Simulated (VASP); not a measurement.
# Rh (Fm-3m) in VASP: further runs

Runs on Rh. Level: PBE. Tasks: relaxation of cell and atoms, single point.

All numbers are computed with VASP 6.6.1; they aren't measurements. Logs are shortened: lines on timing, memory, paths and dates and some standing lists are left out, and cuts for length are marked.

### Step 1. The cell of the first run

It takes space group Fm-3m (No. 225, cubic). Conventional cell: a = 3.836 Å, b = 3.836 Å, c = 3.836 Å, α = 90.00°, β = 90.00°, γ = 90.00°. Rh (site symmetry m-3m) has 12 Rh at 2.71 Å within 3.6 Å.

### Step 2. Relaxation of cell and atoms, PBE

INCAR reads:

```
PREC = Accurate ; ENCUT = 500
EDIFF = 1E-7 ; ISMEAR = 0
SIGMA = 0.3 ; LREAL = False
LASPH = True ; NELM = 120
ALGO = Normal ; ISIF = 3
LWAVE = False ; LCHARG = False
GGA = PE ; IBRION = 2
NSW = 100 ; EDIFFG = -0.002
GGA_COMPAT = False ; NELMIN = 4
```

KPOINTS reads:

```
regular mesh
0
Gamma
  18 18 18
```

POSCAR reads:

```
Rh
1.0
    0.0000000000      1.9178870363      1.9178870363
    1.9178870363      0.0000000000      1.9178870363
    1.9178870363      1.9178870363      0.0000000000
Rh
1
Direct
    0.0000000000      0.0000000000      0.0000000000
```

Potentials or basis: VASP PAW PBE potentials, release 64 (Rh_pv).

Run with:

```bash
$ cat potpaw_PBE.64/Rh_pv/POTCAR > POTCAR
$ mpirun -np 1 vasp_std > vasp.out
```

OUTCAR:

```text
PREC = Accurate
   ENCUT = 500
   EDIFF = 1E-7
   ISMEAR = 0
   LREAL = False
   LASPH = True
   NELM = 120
   ISIF = 3
   GGA = PE
   IBRION = 2
   NSW = 100
   EDIFFG = -0.002
   NELMIN = 4

 ion  position               nearest neighbor table
   1  0.000  0.000  0.000-

  LATTYP: Found a face centered cubic cell.
 ALAT       =     3.8357740726

  Lattice vectors:

 A1 = (   0.0000000000,   1.9178870363,   1.9178870363)
 A2 = (   1.9178870363,   0.0000000000,   1.9178870363)
 A3 = (   1.9178870363,   1.9178870363,   0.0000000000)

Analysis of symmetry for initial positions (statically):
=====================================================================
 Subroutine PRICEL returns:
 Original cell was already a primitive cell.

 Routine SETGRP: Setting up the symmetry group for a
 face centered cubic supercell.

 Subroutine GETGRP returns: Found 48 space group operations
 (whereof 48 operations were pure point group operations)
 out of a pool of 48 trial point group operations.

The static configuration has the point symmetry O_h .

Analysis of symmetry for dynamics (positions and initial velocities):
=====================================================================
 Subroutine PRICEL returns:
 Original cell was already a primitive cell.

 Routine SETGRP: Setting up the symmetry group for a
 face centered cubic supercell.

 Subroutine GETGRP returns: Found 48 space group operations
 (whereof 48 operations were pure point group operations)
 out of a pool of 48 trial point group operations.

The dynamic configuration has the point symmetry O_h .

 Subroutine INISYM returns: Found 48 space group operations
 (whereof 48 operations are pure point group operations),
 and found     1 'primitive' translations

----------------------------------------------------------------------------------------

                                     Primitive cell

  volume of cell :      14.1091

  direct lattice vectors                    reciprocal lattice vectors
     0.000000000  1.917887036  1.917887036    -0.260703571  0.260703571  0.260703571
     1.917887036  0.000000000  1.917887036     0.260703571 -0.260703571  0.260703571
     1.917887036  1.917887036  0.000000000     0.260703571  0.260703571 -0.260703571

  length of vectors
     2.712301858  2.712301858  2.712301858     0.451551831  0.451551831  0.451551831

  position of ions in fractional coordinates (direct lattice)
     0.000000000  0.000000000  0.000000000

  ion indices of the primitive-cell ions
   primitive index   ion index
                 1           1

----------------------------------------------------------------------------------------

 KPOINTS: regular mesh

Automatic generation of k-mesh.
 Grid dimensions read from file:
 generate k-points for:   18   18   18

 Generating k-lattice:

  Cartesian coordinates                     Fractional coordinates (reciprocal lattice)
    -0.014483532  0.014483532  0.014483532     0.055555556  0.000000000  0.000000000
     0.014483532 -0.014483532  0.014483532     0.000000000  0.055555556  0.000000000
     0.014483532  0.014483532 -0.014483532     0.000000000  0.000000000  0.055555556

  Length of vectors
     0.025086213  0.025086213  0.025086213

  Shift w.r.t. Gamma in fractional coordinates (k-lattice)
     0.000000000  0.000000000  0.000000000

 Subroutine IBZKPT returns following result:
 ===========================================

 Found    195 irreducible k-points:

 Following reciprocal coordinates:
            Coordinates               Weight
  0.000000  0.000000  0.000000      1.000000
  0.055556  0.000000  0.000000      8.000000
  0.111111  0.000000  0.000000      8.000000
  0.166667  0.000000  0.000000      8.000000
  0.222222  0.000000  0.000000      8.000000
  0.277778  0.000000  0.000000      8.000000
[... 16 lines left out ...]
 -0.277778  0.055556  0.000000     24.000000
 -0.222222  0.055556  0.000000     24.000000
 [... further k-points ...]
   k-points           NKPTS =    195   k-points in BZ     NKDIM =    195   number of bands    NBANDS=     11
   number of dos      NEDOS =    301   number of ions     NIONS =      1
   total plane-waves  NPLWV =   8000
   dimension x,y,z NGX =    20 NGY =   20 NGZ =   20
   dimension x,y,z NGXF=    40 NGYF=   40 NGZF=   40
   ions per type =               1
   NGX,Y,Z   is equivalent  to a cutoff of  12.26, 12.26, 12.26 a.u.
   NGXF,Y,Z  is equivalent  to a cutoff of  24.52, 24.52, 24.52 a.u.
 SYSTEM =  unknown system
   PREC   = accura    normal or accurate (medium, high low for compatibility)
   ISTART =      0    job   : 0-new  1-cont  2-samecut
   ICHARG =      2    charge: 1-file 2-atom 10-const
   ISPIN  =      1    spin polarized calculation?
   LNONCOLLINEAR =      F non collinear calculations
   LSORBIT =      F    spin-orbit coupling
   LASPH  =      T    aspherical Exc in radial PAW
   ENCUT  =  500.0 eV  36.75 Ry    6.06 a.u.   4.95  4.95  4.95*2*pi/ulx,y,z
   NELM   =    120;   NELMIN=  4; NELMDL= -5     # of ELM steps
   EDIFF  = 0.1E-06   stopping-criterion for ELM
   LREAL  =      F    real-space projection
   EDIFFG = -.2E-02   stopping-criterion for IOM
   NSW    =    100    number of steps for IOM
   IBRION =      2    ionic relax: 0-MD 1-quasi-New 2-CG
   NFREE  =      1    steps in history (QN), initial steepest desc. (CG)
   ISIF   =      3    stress and relaxation
   ISYM   =      2    0-nonsym 1-usesym 2-fastsym
   POTIM  = 0.5000    time-step for ionic-motion
   TEBEG  =    0.0;   TEEND  =   0.0 temperature during run
   PSTRESS=    0.0 pullay stress
   NELECT =      15.0000    total number of electrons
   NUPDOWN=      -1.0000    fix difference up-down
   EMIN   =  10.00;   EMAX   =-10.00  energy-range for DOS
   EFERMI =   0.00;   METHOD = LEGACY
   ISMEAR =     0;   SIGMA  =   0.30  broadening in eV -4-tet -1-fermi 0-gaus
   EFERMI_NEDOS =   21; number of points for ismear=-14 and -15
   IALGO  =     38    algorithm
   IMIX   =      4    mixing-type and parameters
     AMIX     =   0.40;   BMIX     =  1.00
     AMIX_MAG =   1.60;   BMIX_MAG =  1.00
  volume/ion in A,a.u.               =      14.11        95.21
  Fermi-wavevector in a.u.,A,eV,Ry     =   1.670856  3.157459 37.984175  2.791758
  Thomas-Fermi vector in A             =   2.756280
   LORBIT       =      0    0 simple, 1 ext, 2 COOP (PROOUT), +10 PAW based schemes
   GGA     = PE    functional components
   LHFCALC =     F    Hartree Fock is set to
   AEXX    =    0.0000 exact exchange contribution
   IVDW    =     0    specifies the selected vdW correction
   LEPSILON=     F    determine dielectric tensor
   LRPA    =     F    only Hartree local field effects (RPA)
 conjugate gradient relaxation of ions
 non-spin polarized calculation
 Gauss-broadening in eV      SIGMA  =   0.30
  energy-cutoff  :      500.00
  volume of cell :       14.11
 maximum number of plane-waves:       369
   NGX =  9   NGY =  9   NGZ =  9

--------------------------------------- Ionic step        1  -------------------------------------------

 number of electron      15.0000002 magnetization

 Free energy of the ion-electron system (eV)
  ---------------------------------------------------
  ext. energy  EPLUGINS =         0.00000000
  ---------------------------------------------------
  free energy    TOTEN  =        -7.28935805 eV

  energy without entropy =       -7.22561039  energy(sigma->0) =       -7.25748422

------------------------ aborting loop because EDIFF is reached ----------------------------------------

  FORCE on cell =-STRESS in cart. coord.  units (eV):
  Direction    XX          YY          ZZ          XY          YZ          ZX
  --------------------------------------------------------------------------------------
  -------------------------------------------------------------------------------------
  Total       -0.0432388     -0.0432388     -0.0432388      0.0000000     -0.0000000      0.0000000
  in kB       -4.9100365     -4.9100365     -4.9100365      0.0000000     -0.0000000      0.0000000
  external PRESSURE =      -4.9100365 kB  Pullay stress =       0.0000000 kB
[... 55 lines left out ...]
  energy  without entropy=       -7.2262219258  energy(sigma->0) =       -7.25771008

--------------------------------------- Ionic step        3  -------------------------------------------

 number of electron      15.0000003 magnetization

 Free energy of the ion-electron system (eV)
  ---------------------------------------------------
  ext. energy  EPLUGINS =         0.00000000
  ---------------------------------------------------
  free energy    TOTEN  =        -7.28940191 eV

  energy without entropy =       -7.22590175  energy(sigma->0) =       -7.25765183

 E-fermi :  11.4559     XC(G=0): -13.8780

 val. band max:       11.4496939861   @ k =   0.3333   0.1111   0.0000
 cond. band min:      11.4745054429   @ k =   0.5000   0.2222   0.1111
 fundamental gap:      0.0248114568
 Fermi energy:        11.4558766169

 k-point     1 :       0.0000    0.0000    0.0000
  band No.  band energies     occupation
      1     -34.8650      2.00000
      2     -34.8650      2.00000
      3     -34.8650      2.00000
      4       3.6873      2.00000
      5       8.5073      2.00000
      6       8.5073      2.00000
      7       8.5073      2.00000
      8      10.5145      1.99999
      9      10.5145      1.99999
     10      27.4817      0.00000
     11      32.0760      0.00000
[... 309 lines left out ...]
 k-point    24 :      -0.2222    0.0556    0.0000
  band No.  band energies     occupation
      1     -35.1900      2.00000
      2     -34.9315      2.00000
      3     -34.9023      2.00000
      4       5.4949      2.00000
      5       8.1735      2.00000
      6       8.8852      2.00000
      7       8.9363      2.00000
      8      10.3339      2.00000
      9      10.9884      1.97246
     10      26.7604      0.00000
     11      29.0815      0.00000

 [... further k-points ...]

------------------------ aborting loop because EDIFF is reached ----------------------------------------

  FORCE on cell =-STRESS in cart. coord.  units (eV):
  Direction    XX          YY          ZZ          XY          YZ          ZX
  --------------------------------------------------------------------------------------
  -------------------------------------------------------------------------------------
  Total        0.0010988      0.0010988      0.0010988     -0.0000000     -0.0000000      0.0000000
  in kB        0.1250242      0.1250242      0.1250242     -0.0000000     -0.0000000      0.0000000
  external PRESSURE =       0.1250242 kB  Pullay stress =       0.0000000 kB
[... 16 lines left out ...]
  FREE ENERGIE OF THE ION-ELECTRON SYSTEM (eV)
  ---------------------------------------------------
  free  energy   TOTEN  =        -7.2894019085 eV

  energy  without entropy=       -7.2259017525  energy(sigma->0) =       -7.25765183

 reached required accuracy - stopping structural energy minimisation
```

Run time: 39 s. Hardware: 1 thread of Intel Xeon 8481C, shared host; peak memory 0.15 GiB.

Results:

- Free energy: -7.2894 eV
- Relaxed volume: 14.08 Å³/atom
- Relaxed cell: a = 2.710 Å, b = 2.710 Å, c = 2.710 Å, α = 60.00°, β = 60.00°, γ = 60.00°
- Space group after relaxing (to 0.1 Å): Fm-3m (No. 225)
- Energy gained by relaxing: 0.0 meV/atom
- Ionic steps: 3
- Pressure after relaxing: 0.0 GPa
- Band gap on the k mesh: zero (an odd number of electrons rules out a gap without spin polarisation)

Final structure:
```xyz
1
Lattice="0.0000 1.9166 1.9166 1.9166 0.0000 1.9166 1.9166 1.9166 0.0000" Properties=species:S:1:pos:R:3 pbc="T T T"
Rh    0.0000    0.0000    0.0000
```

Levels at points of the mesh, in eV from the Fermi level:
```csv
k point,band 5,band 6,band 7,band 8,band 9,band 10
"(0.00, 0.00, 0.00)",-2.95,-2.95,-2.95,-0.94,-0.94,16.03
"(0.50, 0.00, 0.00)",-3.02,-3.02,0.56,0.56,0.77,8.42
"(0.50, 0.50, 0.00)",-5.72,0.53,0.96,0.96,3.25,11.99
```

Caveat: so wide a smearing shifts energies and pressures.

### Step 3. Single point, PBE (13.23 Å³/atom)

This run uses another cell than the first one, of 13.23 Å³/atom.

INCAR reads:

```
SYSTEM = Rh
ALGO = Normal ; EDIFF = 1E-6
ENCUT = 500 ; GGA = PE
GGA_COMPAT = .FALSE. ; ISIF = 2
ISMEAR = 0 ; LASPH = .TRUE.
LCHARG = .TRUE. ; LELF = .TRUE.
LREAL = .FALSE. ; LVHAR = .TRUE.
LWAVE = .FALSE. ; NBANDS = 14
NELM = 120 ; PREC = Accurate
SIGMA = 0.3
```

KPOINTS reads:

```
k-points
0
G
  18 18 18
  0 0 0
```

POSCAR reads:

```
Rh
1.0
    0.0000000000      1.8772888571      1.8772888571
    1.8772888571      0.0000000000      1.8772888571
    1.8772888571      1.8772888571      0.0000000000
Rh
1
Direct
    0.0000000000      0.0000000000      0.0000000000
```

Potentials or basis: VASP PAW PBE potentials, release 64 (Rh_pv).

Run with:

```bash
$ cat potpaw_PBE.64/Rh_pv/POTCAR > POTCAR
$ mpirun -np 1 vasp_std > vasp.out
```

Wall time 20 s (1 thread of Intel Xeon 8481C, shared host); peak memory 0.15 GiB.

Results (log left out):

| Quantity | Value |
| --- | --- |
| Free energy | -7.2431 eV |
| Pressure | 18.5 GPa |
| Band gap on the k mesh | zero (an odd number of electrons rules out a gap without spin polarisation) |

Levels at points of the mesh, in eV from the Fermi level:
| k point | band 5 | band 6 | band 7 | band 8 | band 9 | band 10 |
| --- | --- | --- | --- | --- | --- | --- |
| (0.00, 0.00, 0.00) | -3.25 | -3.25 | -3.25 | -1.04 | -1.04 | 15.97 |
| (0.50, 0.00, 0.00) | -3.34 | -3.34 | 0.63 | 0.63 | 0.71 | 9.06 |
| (0.50, 0.50, 0.00) | -6.29 | 0.59 | 1.07 | 1.07 | 3.33 | 12.79 |

Caveat: the cell stands under pressure; so wide a smearing shifts energies and pressures.

The gap in the log of VASP goes by the Fermi energy; the results here count the filled bands.